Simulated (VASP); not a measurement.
Input of a VASP 6.6.1 run:

POSCAR

```
Si
1.0
    4.8456591481      0.0000000000      0.0000000000
    0.0000000000      4.8456591481      0.0000000000
    0.0000000000      0.0000000000      4.8456591481
Si
8
Direct
    0.5000000000      0.5000000000      0.5000000000
    0.0000000000      0.0000000000      0.0000000000
    0.2500000000      0.0000000000      0.5000000000
    0.5000000000      0.2500000000      0.0000000000
    0.5000000000      0.7500000000      0.0000000000
    0.7500000000      0.0000000000      0.5000000000
    0.0000000000      0.5000000000      0.7500000000
    0.0000000000      0.5000000000      0.2500000000
```

The input INCAR.step1:

```
PREC = Accurate
ENCUT = 520
ISMEAR = 0
SIGMA = 0.1
LREAL = False
LASPH = True
NELM = 100
NBANDS = 26
GGA = PE
ALGO = Normal
EDIFF = 1E-4
LWAVE = True
LCHARG = False
```

Contents of INCAR.step2:

```
PREC = Accurate
ENCUT = 520
EDIFF = 1E-6
ISMEAR = 0
SIGMA = 0.1
LREAL = False
LASPH = True
NELM = 100
ALGO = Normal
ISIF = 2
LWAVE = False
LCHARG = True
METAGGA = R2SCAN
LMIXTAU = True
LELF = True
LVHAR = True
NBANDS = 26
ISTART = 1
```

File KPOINTS:

```
Automatic mesh
0
Gamma
  4 4 4
```

Potentials or basis: VASP PAW PBE potentials, release 64 (Si).

Run with:

```sh
$ cat potpaw_PBE.64/Si/POTCAR > POTCAR
$ cp INCAR.step1 INCAR
$ mpirun -np 1 vasp_std > vasp.out
$ cp INCAR.step2 INCAR
$ mpirun -np 1 vasp_std > vasp.out
```

Problem. Predict the pressure.

Solution. 0.1 GPa.

Problem. What does it give for the band gap on the k mesh?

Solution. Zero (bands 16 and 17 overlap by 3.23 eV).

Caveat: the PAW data sets were made with another functional, which shifts forces and pressure a little.

Timing: the r2SCAN single point behind this (8 atoms in its input) needed 2.7 min of wall time on one MPI rank of AMD EPYC 7R13. The host was shared, so the time is rough.
